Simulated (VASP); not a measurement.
# Ag (I4/mmm) in VASP: notebook

Runs on Ag. Level: PBEsol. Tasks: single point.

Program: VASP 6.6.1. These are calculated values, not measurements. Logs are shortened: lines on timing, memory, paths and dates and some standing lists are left out, and cuts for length are marked.

## (1) The cell of the first run

It takes space group I4/mmm (No. 139, tetragonal). The conventional cell has a = 2.953 Å, b = 2.953 Å, c = 3.868 Å, α = 90.00°, β = 90.00°, γ = 90.00°. Within 3.9 Å of Ag (site symmetry 4/mmm) lie 14 Ag at 2.85 to 3.87 Å.

## (2) Single point, PBEsol (biaxial strain in the a-b plane: +3.0 %, then relaxed in part)

File INCAR:

```
SYSTEM = Ag
PREC = Accurate
ENCUT = 520
EDIFF = 1E-6
ISMEAR = 0
SIGMA = 0.1
LREAL = .False.
LASPH = .True.
NELM = 60
ALGO = Fast
ISIF = 2
LWAVE = .False.
LCHARG = .False.
GGA = PS
NBANDS = 18
```

File KPOINTS:

```
regular mesh
0
Gamma
  18 18 14
  0 0 0
```

File POSCAR:

```
Ag
1.0
    2.0880346136      2.0880346136      0.0000000000
   -2.0880346136      2.0880346136      0.0000000000
    0.0000000000      0.0000000000      3.8683810762
Ag
2
Direct
    0.0000000000      0.0000000000      0.0000000000
    0.5000000000      0.5000000000      0.5000000000
```

Potentials or basis: VASP PAW PBE potentials, release 64 (Ag).

Started as:

```bash
$ cat potpaw_PBE.64/Ag/POTCAR > POTCAR
$ mpirun -np 1 vasp_std > vasp.out
```

OUTCAR:

```text
SYSTEM = Ag
   PREC = Accurate
   ENCUT = 520
   EDIFF = 1E-6
   ISMEAR = 0
   LREAL = .False.
   LASPH = .True.
   NELM = 60
   ISIF = 2
   GGA = PS

 ion  position               nearest neighbor table
   1  0.000  0.000  0.000-   2 2.85   2 2.85   2 2.85   2 2.85   2 2.85   2 2.85   2 2.85   2 2.85

   2  0.500  0.500  0.500-   1 2.85   1 2.85   1 2.85   1 2.85   1 2.85   1 2.85   1 2.85   1 2.85

  LATTYP: Found a simple tetragonal cell.
 ALAT       =     2.9529268693
 C/A-ratio  =     1.3100158749

  Lattice vectors:

 A1 = (   2.0880346136,   2.0880346136,   0.0000000000)
 A2 = (  -2.0880346136,   2.0880346136,   0.0000000000)
 A3 = (   0.0000000000,   0.0000000000,   3.8683810762)

Analysis of symmetry for initial positions (statically):
=====================================================================
 Subroutine PRICEL returns following result:

  LATTYP: Found a body centered tetragonal cell.
 ALAT       =     2.9529268693
 C/A-ratio  =     1.3100158749

  Lattice vectors:

 A1 = (   0.0000000000,  -2.0880346136,  -1.9341905381)
 A2 = (   0.0000000000,   2.0880346136,  -1.9341905381)
 A3 = (   2.0880346136,   0.0000000000,   1.9341905381)

   2 primitive cells build up your supercell.

 Routine SETGRP: Setting up the symmetry group for a
 simple tetragonal supercell.

 Subroutine GETGRP returns: Found 16 space group operations
 (whereof 16 operations were pure point group operations)
 out of a pool of 16 trial point group operations.

The static configuration has the point symmetry D_4h.

Analysis of symmetry for dynamics (positions and initial velocities):
=====================================================================
 Subroutine PRICEL returns following result:

  LATTYP: Found a body centered tetragonal cell.
 ALAT       =     2.9529268693
 C/A-ratio  =     1.3100158749

  Lattice vectors:

 A1 = (   0.0000000000,  -2.0880346136,  -1.9341905381)
 A2 = (   0.0000000000,   2.0880346136,  -1.9341905381)
 A3 = (   2.0880346136,   0.0000000000,   1.9341905381)

   2 primitive cells build up your supercell.

 Routine SETGRP: Setting up the symmetry group for a
 simple tetragonal supercell.

 Subroutine GETGRP returns: Found 16 space group operations
 (whereof 16 operations were pure point group operations)
 out of a pool of 16 trial point group operations.

The dynamic configuration has the point symmetry D_4h.

 Subroutine INISYM returns: Found 16 space group operations
 (whereof 16 operations are pure point group operations),
 and found     2 'primitive' translations

----------------------------------------------------------------------------------------

                                     Primitive cell

  volume of cell :      16.8657

  direct lattice vectors                    reciprocal lattice vectors
     0.000000000 -2.088034614 -1.934190538     0.239459632 -0.239459632 -0.258506073
     0.000000000  2.088034614 -1.934190538     0.239459632  0.239459632 -0.258506073
     2.088034614  0.000000000  1.934190538     0.478919264  0.000000000  0.000000000

  length of vectors
     2.846222336  2.846222336  2.846222336     0.426036642  0.426036642  0.478919264

  position of ions in fractional coordinates (direct lattice)
     0.000000000  0.000000000  0.000000000

  ion indices of the primitive-cell ions
   primitive index   ion index
                 1           1

----------------------------------------------------------------------------------------

 KPOINTS: regular mesh

Automatic generation of k-mesh.
 Grid dimensions read from file:
 generate k-points for:   18   18   14

 Generating k-lattice:

  Cartesian coordinates                     Fractional coordinates (reciprocal lattice)
     0.013303313  0.013303313  0.000000000     0.055555556  0.000000000  0.000000000
    -0.013303313  0.013303313  0.000000000     0.000000000  0.055555556  0.000000000
     0.000000000  0.000000000  0.018464719     0.000000000  0.000000000  0.071428571

  Length of vectors
     0.018813726  0.018813726  0.018464719

  Shift w.r.t. Gamma in fractional coordinates (k-lattice)
     0.000000000  0.000000000  0.000000000

 Subroutine IBZKPT returns following result:
 ===========================================

 Found    440 irreducible k-points:

 Following reciprocal coordinates:
            Coordinates               Weight
  0.000000  0.000000  0.000000      1.000000
  0.055556  0.000000  0.000000      4.000000
  0.111111  0.000000  0.000000      4.000000
  0.166667  0.000000  0.000000      4.000000
  0.222222  0.000000  0.000000      4.000000
  0.277778  0.000000  0.000000      4.000000
[... 16 lines left out ...]
  0.277778  0.111111  0.000000      8.000000
  0.333333  0.111111  0.000000      8.000000
 [... further k-points ...]
   k-points           NKPTS =    440   k-points in BZ     NKDIM =    440   number of bands    NBANDS=     18
   number of dos      NEDOS =    301   number of ions     NIONS =      2
   total plane-waves  NPLWV =  17280
   dimension x,y,z NGX =    24 NGY =   24 NGZ =   30
   dimension x,y,z NGXF=    48 NGYF=   48 NGZF=   60
   ions per type =               2
   NGX,Y,Z   is equivalent  to a cutoff of  13.51, 13.51, 12.89 a.u.
   NGXF,Y,Z  is equivalent  to a cutoff of  27.02, 27.02, 25.79 a.u.
 SYSTEM =  Ag
   PREC   = accura    normal or accurate (medium, high low for compatibility)
   ISTART =      0    job   : 0-new  1-cont  2-samecut
   ICHARG =      2    charge: 1-file 2-atom 10-const
   ISPIN  =      1    spin polarized calculation?
   LNONCOLLINEAR =      F non collinear calculations
   LSORBIT =      F    spin-orbit coupling
   LASPH  =      T    aspherical Exc in radial PAW
   ENCUT  =  520.0 eV  38.22 Ry    6.18 a.u.   5.49  5.49  7.19*2*pi/ulx,y,z
   NELM   =     60;   NELMIN=  2; NELMDL= -5     # of ELM steps
   EDIFF  = 0.1E-05   stopping-criterion for ELM
   LREAL  =      F    real-space projection
   EDIFFG = 0.1E-04   stopping-criterion for IOM
   NSW    =      0    number of steps for IOM
   IBRION =     -1    ionic relax: 0-MD 1-quasi-New 2-CG
   NFREE  =      0    steps in history (QN), initial steepest desc. (CG)
   ISIF   =      2    stress and relaxation
   ISYM   =      2    0-nonsym 1-usesym 2-fastsym
   POTIM  = 0.5000    time-step for ionic-motion
   TEBEG  =    0.0;   TEEND  =   0.0 temperature during run
   PSTRESS=    0.0 pullay stress
   NELECT =      22.0000    total number of electrons
   NUPDOWN=      -1.0000    fix difference up-down
   EMIN   =  10.00;   EMAX   =-10.00  energy-range for DOS
   EFERMI =   0.00;   METHOD = LEGACY
   ISMEAR =     0;   SIGMA  =   0.10  broadening in eV -4-tet -1-fermi 0-gaus
   EFERMI_NEDOS =   21; number of points for ismear=-14 and -15
   IALGO  =     68    algorithm
   IMIX   =      4    mixing-type and parameters
     AMIX     =   0.40;   BMIX     =  1.00
     AMIX_MAG =   1.60;   BMIX_MAG =  1.00
  volume/ion in A,a.u.               =      16.87       113.82
  Fermi-wavevector in a.u.,A,eV,Ry     =   1.419725  2.682891 27.424156  2.015619
  Thomas-Fermi vector in A             =   2.540715
   LORBIT       =      0    0 simple, 1 ext, 2 COOP (PROOUT), +10 PAW based schemes
   GGA     = PS    functional components
   LHFCALC =     F    Hartree Fock is set to
   AEXX    =    0.0000 exact exchange contribution
   IVDW    =     0    specifies the selected vdW correction
   LEPSILON=     F    determine dielectric tensor
   LRPA    =     F    only Hartree local field effects (RPA)
 non-spin polarized calculation
 RMM-DIIS sequential band-by-band and
 Gauss-broadening in eV      SIGMA  =   0.10
  energy-cutoff  :      520.00
  volume of cell :       33.73
 maximum number of plane-waves:       932
 NGX is ok and might be reduce to    24

 number of electron      22.0000013 magnetization

 Free energy of the ion-electron system (eV)
  ---------------------------------------------------
  ext. energy  EPLUGINS =         0.00000000
  ---------------------------------------------------
  free energy    TOTEN  =        -6.60733274 eV

  energy without entropy =       -6.60467491  energy(sigma->0) =       -6.60600382

 E-fermi :   8.4294     XC(G=0): -12.4771

 val. band max:        8.4205437852   @ k =   0.1667   0.0000   0.2857
 cond. band min:       8.4399813427   @ k =   0.3333   0.2778   0.4286
 fundamental gap:      0.0194375575
 Fermi energy:         8.4294340000

 k-point     1 :       0.0000    0.0000    0.0000
  band No.  band energies     occupation
      1       0.4734      2.00000
      2       1.8947      2.00000
      3       2.0354      2.00000
      4       3.4346      2.00000
      5       3.4346      2.00000
      6       3.8920      2.00000
[... 10 lines left out ...]
     17      24.8190      0.00000
     18      24.8261      0.00000

 k-point     2 :       0.0556    0.0000    0.0000
  band No.  band energies     occupation
      1       0.5354      2.00000
      2       1.9262      2.00000
      3       2.0657      2.00000
      4       3.4222      2.00000
      5       3.4513      2.00000
      6       3.9103      2.00000
[... 10 lines left out ...]
     17      24.8006      0.00000
     18      25.3580      0.00000

 k-point     3 :       0.1111    0.0000    0.0000
  band No.  band energies     occupation
      1       0.7186      2.00000
      2       2.0098      2.00000
      3       2.1625      2.00000
      4       3.3879      2.00000
      5       3.5013      2.00000
      6       3.9603      2.00000
[... 10 lines left out ...]
     17      24.7415      0.00000
     18      26.2820      0.00000

 k-point     4 :       0.1667    0.0000    0.0000
  band No.  band energies     occupation
      1       1.0127      2.00000
      2       2.1261      2.00000
      3       2.3314      2.00000
      4       3.3385      2.00000
      5       3.5829      2.00000
      6       4.0232      2.00000
[... 375 lines left out ...]
      4       3.0930      2.00000
      5       3.9078      2.00000
      6       4.0400      2.00000
[... 10 lines left out ...]
     17      24.2472      0.00000
     18      26.5693      0.00000

 k-point    23 :       0.2778    0.1111    0.0000
  band No.  band energies     occupation
      1       2.0032      2.00000
      2       2.5493      2.00000
      3       2.8601      2.00000
      4       3.0292      2.00000
      5       3.9286      2.00000
      6       3.9576      2.00000
[... 10 lines left out ...]
     17      23.2765      0.00000
     18      25.9351      0.00000

 k-point    24 :       0.3333    0.1111    0.0000
  band No.  band energies     occupation
      1       2.3919      2.00000
      2       2.7236      2.00000
      3       2.9896      2.00000
      4       3.0525      2.00000
      5       3.6709      2.00000
      6       3.7983      2.00000
[... 10 lines left out ...]
     17      22.1254      0.00000
     18      24.9614      0.00000

 [... further k-points ...]

------------------------ aborting loop because EDIFF is reached ----------------------------------------

  FORCE on cell =-STRESS in cart. coord.  units (eV):
  Direction    XX          YY          ZZ          XY          YZ          ZX
  --------------------------------------------------------------------------------------
  -------------------------------------------------------------------------------------
  Total       -0.4833781     -0.4833781     -0.0584480      0.0000000      0.0000000     -0.0000000
  in kB      -22.9595269    -22.9595269     -2.7761668      0.0000000      0.0000000     -0.0000000
  external PRESSURE =     -16.2317402 kB  Pullay stress =       0.0000000 kB

 VOLUME and BASIS-vectors are now :
 -----------------------------------------------------------------------------
  energy-cutoff  :      520.00
  volume of cell :       33.73
      direct lattice vectors                 reciprocal lattice vectors
     2.088034614  2.088034614  0.000000000     0.239459632  0.239459632  0.000000000
    -2.088034614  2.088034614  0.000000000    -0.239459632  0.239459632  0.000000000
     0.000000000  0.000000000  3.868381076     0.000000000  0.000000000  0.258506073

 POSITION                                       TOTAL-FORCE (eV/Angst)
 -----------------------------------------------------------------------------------
      0.00000      0.00000      0.00000        -0.000000     -0.000000      0.000000
      0.00000      2.08803      1.93419         0.000000      0.000000     -0.000000
 -----------------------------------------------------------------------------------
    total drift:                               -0.000000      0.000000     -0.000000

  FREE ENERGIE OF THE ION-ELECTRON SYSTEM (eV)
  ---------------------------------------------------
  free  energy   TOTEN  =        -6.6073327401 eV

  energy  without entropy=       -6.6046749097  energy(sigma->0) =       -6.60600382
```

Run time: 56 s. Hardware: 1 thread of Intel Xeon 6975P-C (Granite Rapids), shared host; peak memory 0.32 GiB.

Results:

| Property | Result |
| --- | --- |
| Free energy | -6.6073 eV |
| Pressure | -1.6 GPa |
| Band gap on the k mesh | zero (bands 11 and 12 overlap by 9.49 eV) |

Stress tensor (GPa, compression positive):
```
-2.30  0.00  0.00
 0.00 -2.30  0.00
 0.00  0.00 -0.28
```

Caveat: the cell differs from its parent crystal (biaxial strain in the a-b plane: +3.0 %, then relaxed in part); the PAW data sets were made with another functional, which shifts forces and pressure a little.

## (3) Single point, PBEsol (biaxial strain in the a-b plane: +4.5 %, then relaxed in part)

File INCAR:

```
  PREC = Accurate
  ENCUT = 520
  EDIFF = 1E-7
  ISMEAR = 0
  SIGMA = 0.1
  LREAL = F
  LASPH = T
  NELM = 100
  ALGO = Fast
  ISIF = 2
  LWAVE = F
  LCHARG = F
  GGA = PS
  NBANDS = 18
```

File KPOINTS:

```
regular mesh
0
Gamma
  18 18 14
```

File POSCAR:

```
Ag
1.0
    2.1184428847      2.1184428847      0.0000000000
   -2.1184428847      2.1184428847      0.0000000000
    0.0000000000      0.0000000000      3.7772387114
Ag
2
Direct
    0.0000000000      0.0000000000      0.0000000000
    0.5000000000      0.5000000000      0.5000000000
```

Potentials or basis: VASP PAW PBE potentials, release 64 (Ag).

Started as:

```bash
$ cat potpaw_PBE.64/Ag/POTCAR > POTCAR
$ mpirun -np 1 vasp_std > vasp.out
```

OUTCAR:

```text
PREC = Accurate
   ENCUT = 520
   EDIFF = 1E-7
   ISMEAR = 0
   LREAL = F
   LASPH = T
   NELM = 100
   ISIF = 2
   GGA = PS

 ion  position               nearest neighbor table
   1  0.000  0.000  0.000-   2 2.84   2 2.84   2 2.84   2 2.84   2 2.84   2 2.84   2 2.84   2 2.84

   2  0.500  0.500  0.500-   1 2.84   1 2.84   1 2.84   1 2.84   1 2.84   1 2.84   1 2.84   1 2.84

  LATTYP: Found a simple tetragonal cell.
 ALAT       =     2.9959306587
 C/A-ratio  =     1.2607897651

[... 714 lines left out ...]

------------------------ aborting loop because EDIFF is reached ----------------------------------------

  FORCE on cell =-STRESS in cart. coord.  units (eV):
  Direction    XX          YY          ZZ          XY          YZ          ZX
  --------------------------------------------------------------------------------------
  -------------------------------------------------------------------------------------
  Total       -0.5948136     -0.5948136     -0.0438634      0.0000000      0.0000000     -0.0000000
  in kB      -28.1095282    -28.1095282     -2.0728817      0.0000000      0.0000000     -0.0000000
  external PRESSURE =     -19.4306460 kB  Pullay stress =       0.0000000 kB

 VOLUME and BASIS-vectors are now :
 -----------------------------------------------------------------------------
  energy-cutoff  :      520.00
  volume of cell :       33.90
      direct lattice vectors                 reciprocal lattice vectors
     2.118442885  2.118442885  0.000000000     0.236022412  0.236022412  0.000000000
    -2.118442885  2.118442885  0.000000000    -0.236022412  0.236022412  0.000000000
     0.000000000  0.000000000  3.777238711     0.000000000  0.000000000  0.264743660

 POSITION                                       TOTAL-FORCE (eV/Angst)
 -----------------------------------------------------------------------------------
      0.00000      0.00000      0.00000         0.000000      0.000000      0.000000
      0.00000      2.11844      1.88862        -0.000000     -0.000000     -0.000000
 -----------------------------------------------------------------------------------
    total drift:                               -0.000000      0.000000     -0.000000

  FREE ENERGIE OF THE ION-ELECTRON SYSTEM (eV)
  ---------------------------------------------------
  free  energy   TOTEN  =        -6.5928171643 eV

  energy  without entropy=       -6.5896540277  energy(sigma->0) =       -6.59123560
```

It took 62 s on 1 thread of Intel Xeon 6975P-C (Granite Rapids), shared host; peak memory 0.32 GiB.

Results:

```yaml
Free_energy: -6.5928 eV
Pressure: -1.9 GPa
Band_gap_on_the_k_mesh: zero (bands 11 and 12 overlap by 9.31 eV)
```

Caveat: the cell differs from its parent crystal (biaxial strain in the a-b plane: +4.5 %, then relaxed in part); the PAW data sets were made with another functional, which shifts forces and pressure a little.
